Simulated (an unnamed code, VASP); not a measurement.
## Two plane-wave programs on TiInCuH4

INCAR

```
SYSTEM = TiInCuH4
PREC = Accurate
ENCUT = 520
EDIFF = 1E-6
ISMEAR = 0
SIGMA = 0.1
LREAL = .False.
LASPH = .True.
NELM = 150
ALGO = Normal
ISIF = 2
LWAVE = .False.
LCHARG = .True.
ISPIN = 2
MAGMOM = 1 0 0 0 0 0 0
LORBIT = 11
LMAXMIX = 4
GGA = PE
LELF = .True.
LVHAR = .True.
NBANDS = 33
```

File KPOINTS:

```
Automatic mesh
0
Gamma
  6 6 2
  0 0 0
```

The input POSCAR:

```
TiInCuH4
1.0
    3.1814096228      0.0000000000      0.0000000000
    0.0000000000      3.1814096228      0.0000000000
    0.0000000000      0.0000000000      8.4210672139
Ti In Cu H
1 1 1 4
Direct
    0.0000000000      0.0000000000      0.2327411882
    0.0000000000      0.0000000000      0.8971264172
    0.0000000000      0.0000000000      0.5861834818
    0.5000000000      0.0000000000      0.6179885443
    0.0000000000      0.5000000000      0.6179885443
    0.5000000000      0.0000000000      0.3318761572
    0.0000000000      0.5000000000      0.3318761572
```

Input for the unnamed code:

```yaml
crystal:
  lattice:
    - [3.1814096228, 0.0, 0.0]
    - [0.0, 3.1814096228, 0.0]
    - [0.0, 0.0, 8.4210672139]
  atoms:
    - { symbol: Ti, position: [0.0, 0.0, 0.2327411882], spin: 1.0 }
    - { symbol: In, position: [0.0, 0.0, 0.8971264172] }
    - { symbol: Cu, position: [0.0, 0.0, 0.5861834818] }
    - { symbol: H, position: [0.5, 0.0, 0.6179885443] }
    - { symbol: H, position: [0.0, 0.5, 0.6179885443] }
    - { symbol: H, position: [0.5, 0.0, 0.3318761572] }
    - { symbol: H, position: [0.0, 0.5, 0.3318761572] }
basis:
  ecutwfc: 420
kpoints:
  mp_grid: { grid: [6, 6, 2] }
hamiltonian:
  xc: pbe
scf:
  occupations: { method: gaussian, width: 0.1 }
  lower_state_search: "off"
output:
  forces: true
  stress: true
  eigenvalues: true
  populations: true
magnetization:
  spin_polarized: true
```

Alike in both runs: task single point; functional PBE; k mesh 6 × 6 × 2; occupations gaussian, width 0.1 eV; collinear spin.

|  | VASP | unnamed code |
| --- | --- | --- |
| version | VASP 6.6.1 | unnamed code |
| potentials or method | VASP PAW PBE potentials, release 64 (Ti_sv, In_d, Cu, H) | scalar-relativistic, plane waves, PAW |
| plane-wave cutoff (eV) | 520 | 420 |
| valence electrons in the cell | 40 | 48 |

The unnamed code gave:

- gap on the k mesh at the Fermi level (eV): none
- pressure (GPa): -0.1
- traceless stress, the component that is largest in VASP (GPa): 0.16
- rms of the force components (eV/Å): 0.004
- net moment per atom (μB): 0.00

Question: What did VASP give for the same quantities?

Answer: gap on the k mesh at the Fermi level (eV): none; pressure (GPa): -0.1; traceless stress, the component that is largest in VASP (GPa): 0.11; rms of the force components (eV/Å): 0.008; net moment per atom (μB): 0.00.

Atom by atom the forces differ by 0.009 eV/Å (rms over components). A gap of «none» marks a metal or a gap that the smearing closes. The functional is the same, so the differences come from potentials, cutoffs and numerics. VASP's potentials hold 40 valence electrons a cell and the unnamed code's 48, so a difference there can come from the potentials and not from the codes. The unnamed code's warnings: seeded moment not kept.

The k mesh is coarse, so the values compare programs but aren't converged.

How long it took:

- unnamed code: 15 s of wall time on 1 thread of an Intel Xeon Platinum 8488C (Sapphire Rapids), started by `dft run input.yaml --threads 1 --pin off --max-ram 2560MiB --backend cpu --events-out ev --progress --plain --runs-dir out`.

Each run was timed once on a host shared with other jobs, which can slow it. A time includes anything else that the run computed. The unnamed code was a development build. These times show the scale of the cost.
